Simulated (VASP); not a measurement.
# RuBrCl in VASP: further runs

The runs below take RuBrCl through single point, with LDA, PBEsol, PBE.

Everything below comes from runs of VASP 6.6.1. Logs are shortened: lines on timing, memory, paths and dates and some standing lists are left out, and cuts for length are marked.

### 1 The cell of the first run

The cell holds a slab with vacuum, 3 atoms: a = 3.448 Å, b = 3.448 Å, c = 30.414 Å, α = 90.00°, β = 90.00°, γ = 120.00°.

### 2 Single point, LDA

INCAR reads:

```
SYSTEM = RuBrCl
  PREC = Accurate
  ENCUT = 520
  EDIFF = 1E-7
  ISMEAR = -1
  SIGMA = 0.02
  LREAL = .False.
  LASPH = .True.
  NELM = 80
  ALGO = Normal
  ISIF = 2
  LWAVE = .False.
  LCHARG = .True.
  LDIPOL = .True.
  IDIPOL = 3
  DIPOL = 0.5 0.5 0.296
  GGA = CA
  LELF = .True.
  LVHAR = .True.
  LVACPOTAV = .True.
  NBANDS = 21
```

KPOINTS reads:

```
Automatic mesh
0
Gamma
  12 12 1
  0 0 0
```

POSCAR reads:

```
RuBrCl
1.0
    3.4483149246      0.0000000000      0.0000000000
   -1.7241574623      2.9863283250      0.0000000000
    0.0000000000      0.0000000000     30.4143633616
Ru Cl Br
1 1 1
Direct
    0.3333333333      0.6666666667      0.2900702319
    0.6666666667      0.3333333333      0.3484652669
    0.6666666667      0.3333333333      0.2492029582
```

Potentials or basis: VASP PAW LDA potentials, release 64 (Ru_pv, Cl, Br).

Started as:

```sh
cat potpaw_LDA.64/Ru_pv/POTCAR potpaw_LDA.64/Cl/POTCAR potpaw_LDA.64/Br/POTCAR > POTCAR
mpirun -np 1 vasp_std > vasp.out
```

OUTCAR:

```text
SYSTEM = RuBrCl
   PREC = Accurate
   ENCUT = 520
   EDIFF = 1E-7
   ISMEAR = -1
   LREAL = .False.
   LASPH = .True.
   NELM = 80
   ISIF = 2
   GGA = CA

 ion  position               nearest neighbor table
   1  0.333  0.667  0.290-   3 2.35   3 2.35   3 2.35   2 2.67   2 2.67   2 2.67
   2  0.667  0.333  0.348-   1 2.67   1 2.67   1 2.67
   3  0.667  0.333  0.249-   1 2.35   1 2.35   1 2.35

  LATTYP: Found a hexagonal cell.
 ALAT       =     3.4483149246
 C/A-ratio  =     8.8200654600

  Lattice vectors:

 A1 = (   3.4483149246,   0.0000000000,   0.0000000000)
 A2 = (  -1.7241574623,   2.9863283250,   0.0000000000)
 A3 = (   0.0000000000,   0.0000000000,  30.4143633616)

Analysis of symmetry for initial positions (statically):
=====================================================================
 Subroutine PRICEL returns:
 Original cell was already a primitive cell.

 Routine SETGRP: Setting up the symmetry group for a
 hexagonal supercell.

 Subroutine GETGRP returns: Found  6 space group operations
 (whereof  6 operations were pure point group operations)
 out of a pool of 24 trial point group operations.

The static configuration has the point symmetry C_3v.

Analysis of symmetry for dynamics (positions and initial velocities):
=====================================================================
 Subroutine PRICEL returns:
 Original cell was already a primitive cell.

 Routine SETGRP: Setting up the symmetry group for a
 hexagonal supercell.

 Subroutine GETGRP returns: Found  6 space group operations
 (whereof  6 operations were pure point group operations)
 out of a pool of 24 trial point group operations.

The dynamic configuration has the point symmetry C_3v.

 Subroutine INISYM returns: Found  6 space group operations
 (whereof  6 operations are pure point group operations),
 and found     1 'primitive' translations

----------------------------------------------------------------------------------------

                                     Primitive cell

  volume of cell :     313.2010

  direct lattice vectors                    reciprocal lattice vectors
     3.448314925  0.000000000  0.000000000     0.289996715  0.167429681  0.000000000
    -1.724157462  2.986328325  0.000000000     0.000000000  0.334859363  0.000000000
     0.000000000  0.000000000 30.414363362     0.000000000  0.000000000  0.032879202

  length of vectors
     3.448314925  3.448314925 30.414363362     0.334859363  0.334859363  0.032879202

  position of ions in fractional coordinates (direct lattice)
     0.333333333  0.666666667  0.290070232
[... 79 lines left out ...]
   NFREE  =      0    steps in history (QN), initial steepest desc. (CG)
   ISIF   =      2    stress and relaxation
   ISYM   =      2    0-nonsym 1-usesym 2-fastsym
   POTIM  = 0.5000    time-step for ionic-motion
   TEBEG  =    0.0;   TEEND  =   0.0 temperature during run
   PSTRESS=    0.0 pullay stress
   NELECT =      28.0000    total number of electrons
   NUPDOWN=      -1.0000    fix difference up-down
   EMIN   =  10.00;   EMAX   =-10.00  energy-range for DOS
   EFERMI =   0.00;   METHOD = LEGACY
   ISMEAR =    -1;   SIGMA  =   0.02  broadening in eV -4-tet -1-fermi 0-gaus
   EFERMI_NEDOS =   21; number of points for ismear=-14 and -15
   IALGO  =     38    algorithm
   IMIX   =      4    mixing-type and parameters
     AMIX     =   0.40;   BMIX     =  1.00
     AMIX_MAG =   1.60;   BMIX_MAG =  1.00
  volume/ion in A,a.u.               =     104.40       704.53
  Fermi-wavevector in a.u.,A,eV,Ry     =   0.732015  1.383307  7.290620  0.535845
  Thomas-Fermi vector in A             =   1.824374
   LORBIT       =      0    0 simple, 1 ext, 2 COOP (PROOUT), +10 PAW based schemes
   GGA     = CA    functional components
   LHFCALC =     F    Hartree Fock is set to
   AEXX    =    0.0000 exact exchange contribution
   IVDW    =     0    specifies the selected vdW correction
   LEPSILON=     F    determine dielectric tensor
   LRPA    =     F    only Hartree local field effects (RPA)
 non-spin polarized calculation
  energy-cutoff  :      520.00
  volume of cell :      313.20
 maximum number of plane-waves:      8505
 NGX is ok and might be reduce to    28
   NGX = 13   NGY = 13   NGZ =113

 dipolmoment           0.000000      0.000000     -0.000001 electrons x Angstroem

 number of electron      28.0000002 magnetization

 dipolmoment           0.000000      0.000000      0.161149 electrons x Angstroem

 Free energy of the ion-electron system (eV)
  ---------------------------------------------------
  ext. energy  EPLUGINS =         0.00000000
  ---------------------------------------------------
  free energy    TOTEN  =       -14.16088770 eV

  energy without entropy =      -14.16088523  energy(sigma->0) =      -14.16088647

 E-fermi :  -2.6290     XC(G=0):  -2.4119

 val. band max:       -2.8003296183   @ k =   0.3333   0.3333   0.0000
 cond. band min:      -2.4139567660   @ k =   0.5000   0.0000   0.0000
 fundamental gap:      0.3863728523
 Fermi energy:        -2.6290057177

 k-point     1 :       0.0000    0.0000    0.0000
  band No.  band energies     occupation
      1     -45.6062      2.00000
      2     -45.3518      2.00000
      3     -45.3518      2.00000
      4     -21.1630      2.00000
      5     -18.1841      2.00000
      6     -10.1838      2.00000
[... 445 lines left out ...]
     20       5.0626      0.00000
     21       5.4897      0.00000

------------------------ aborting loop because EDIFF is reached ----------------------------------------

  FORCE on cell =-STRESS in cart. coord.  units (eV):
  Direction    XX          YY          ZZ          XY          YZ          ZX
  --------------------------------------------------------------------------------------
  -------------------------------------------------------------------------------------
  Total        0.0925015      0.0925015      0.0783851      0.0000000      0.0000000      0.0000000
  in kB        0.4731907      0.4731907      0.4009783      0.0000000      0.0000000      0.0000000
  external PRESSURE =       0.4491199 kB  Pullay stress =       0.0000000 kB

 VOLUME and BASIS-vectors are now :
 -----------------------------------------------------------------------------
  energy-cutoff  :      520.00
  volume of cell :      313.20
      direct lattice vectors                 reciprocal lattice vectors
     3.448314925  0.000000000  0.000000000     0.289996715  0.167429681  0.000000000
    -1.724157462  2.986328325  0.000000000     0.000000000  0.334859363  0.000000000
     0.000000000  0.000000000 30.414363362     0.000000000  0.000000000  0.032879202

 POSITION                                       TOTAL-FORCE (eV/Angst)
 -----------------------------------------------------------------------------------
     -0.00000      1.99089      8.82230         0.000000     -0.000000      0.048571
      1.72416      0.99544     10.59835        -0.000000      0.000000      0.010980
      1.72416      0.99544      7.57935         0.000000      0.000000     -0.059550
 -----------------------------------------------------------------------------------
    total drift:                               -0.000000      0.000000     -0.000738

  FREE ENERGIE OF THE ION-ELECTRON SYSTEM (eV)
  ---------------------------------------------------
  free  energy   TOTEN  =       -14.1608877049 eV

  energy  without entropy=      -14.1608852267  energy(sigma->0) =      -14.16088647

 vacuum level on the upper side and lower side of the slab         3.513         0.681
```

It took 2.1 min on 1 thread of Intel Xeon 6975P-C (Granite Rapids), shared host; peak memory 0.43 GiB.

What came out:

* Free energy: -14.1609 eV
* Largest force: 0.060 eV/Å
* Band gap on the k mesh: 0.39 eV, indirect (least direct gap 0.65 eV)

Forces in eV/Å, atoms in the order of the input:
```
Ru   0.000  0.000  0.049
Cl   0.000  0.000  0.011
Br   0.000  0.000 -0.060
```

### 3 Single point, PBEsol

This run uses another cell than the first one, of 106.41 Å³/atom, 1.019 times its volume.

INCAR reads:

```
PREC     = Accurate       # precision mode
ENCUT    = 520            # plane-wave cutoff, eV
EDIFF    = 1E-7           # SCF threshold, eV
ISMEAR   = -1             # smearing method
SIGMA    = 0.02           # smearing width, eV
LREAL    = False          # projectors in reciprocal space
LASPH    = True           # aspherical terms in the spheres
NELM     = 100            # most SCF steps
ALGO     = Normal         # electronic algorithm
ISIF     = 2              # what is computed and relaxed
LWAVE    = False          # write WAVECAR
LCHARG   = False          # write CHGCAR
LDIPOL   = True         
IDIPOL   = 3            
DIPOL    = 0.5 0.5 0.296
GGA      = PS             # functional
NBANDS   = 21             # bands
```

KPOINTS reads:

```
regular mesh
0
Gamma
  12 12 1
```

POSCAR reads:

```
RuBrCl
1.0
    3.4814068878      0.0000000000      0.0000000000
   -1.7407034439      3.0149868058      0.0000000000
    0.0000000000      0.0000000000     30.4143633616
Ru Cl Br
1 1 1
Direct
    0.3333333333      0.6666666667      0.2899363549
    0.6666666667      0.3333333333      0.3489050436
    0.6666666667      0.3333333333      0.2488970586
```

Potentials or basis: VASP PAW PBE potentials, release 64 (Ru_pv, Cl, Br).

Started as:

```sh
cat potpaw_PBE.64/Ru_pv/POTCAR potpaw_PBE.64/Cl/POTCAR potpaw_PBE.64/Br/POTCAR > POTCAR
mpirun -np 1 vasp_std > vasp.out
```

Run time: 2.5 min. Hardware: 1 thread of Intel Xeon 6975P-C (Granite Rapids), shared host; peak memory 0.52 GiB.

Results (log left out):

```yaml
Free_energy: -13.1536 eV
Largest_force: 0.032 eV/Å
Band_gap_on_the_k_mesh: 0.40 eV, indirect (least direct gap 0.68 eV)
```

Forces in eV/Å, atoms in the order of the input:
```
Ru   0.000  0.000  0.032
Cl   0.000  0.000 -0.002
Br   0.000  0.000 -0.030
```

Levels at points of the mesh, in eV from the valence-band top:
| k point | band 12 | band 13 | band 14 | band 15 | band 16 | band 17 |
| --- | --- | --- | --- | --- | --- | --- |
| (0.00, 0.00, 0.00) | -1.14 | -0.62 | -0.62 | 0.69 | 0.69 | 2.42 |
| (0.50, 0.00, 0.00) | -2.05 | -0.66 | -0.56 | 0.40 | 0.92 | 4.20 |

Caveat: the PAW data sets were made with another functional, which shifts forces and pressure a little.

### 4 Single point, PBE

This run uses another cell than the first one, of 109.06 Å³/atom, 1.045 times its volume.

INCAR reads:

```
SYSTEM = RuBrCl
  PREC = Accurate
  ENCUT = 520
  EDIFF = 1E-6
  ISMEAR = -1
  SIGMA = 0.02
  LREAL = .FALSE.
  LASPH = .TRUE.
  NELM = 80
  ALGO = Normal
  ISIF = 2
  LWAVE = .FALSE.
  LCHARG = .FALSE.
  LDIPOL = .TRUE.
  IDIPOL = 3
  DIPOL = 0.5 0.5 0.296
  GGA = PE
  NBANDS = 21
```

KPOINTS reads:

```
Automatic mesh
0
G
  12 12 1
  0 0 0
```

POSCAR reads:

```
RuBrCl
1.0
    3.5244030017      0.0000000000      0.0000000000
   -1.7622015008      3.0522225326      0.0000000000
    0.0000000000      0.0000000000     30.4143633616
Ru Cl Br
1 1 1
Direct
    0.3333333333      0.6666666667      0.2900895916
    0.6666666667      0.3333333333      0.3493763187
    0.6666666667      0.3333333333      0.2482725467
```

Started as:

```sh
cat potpaw_PBE.64/Ru_pv/POTCAR potpaw_PBE.64/Cl/POTCAR potpaw_PBE.64/Br/POTCAR > POTCAR
mpirun -np 1 vasp_std > vasp.out
```

It took 2.3 min on 1 thread of Intel Xeon 6975P-C (Granite Rapids), shared host; peak memory 0.53 GiB.

It converged, with:

```yaml
Free_energy: -11.8721 eV
Largest_force: 0.139 eV/Å
Band_gap_on_the_k_mesh: 0.40 eV, indirect (least direct gap 0.67 eV)
```

Forces on the atoms (eV/Å):
```
Ru   0.000  0.000 -0.139
Cl   0.000  0.000  0.129
Br   0.000  0.000  0.009
```

Levels at points of the mesh, in eV from the valence-band top:
```tsv
k point	band 10	band 11	band 12	band 13	band 14	band 15	band 16	band 17	band 18	band 19
(0.00, 0.00, 0.00)	-2.84	-2.84	-1.13	-0.58	-0.58	0.62	0.62	2.40	3.33	3.75
(0.50, 0.00, 0.00)	-3.22	-2.89	-1.91	-0.61	-0.53	0.40	0.87	4.25	5.34	6.71
```

(Part 1 of 2 ends here.)
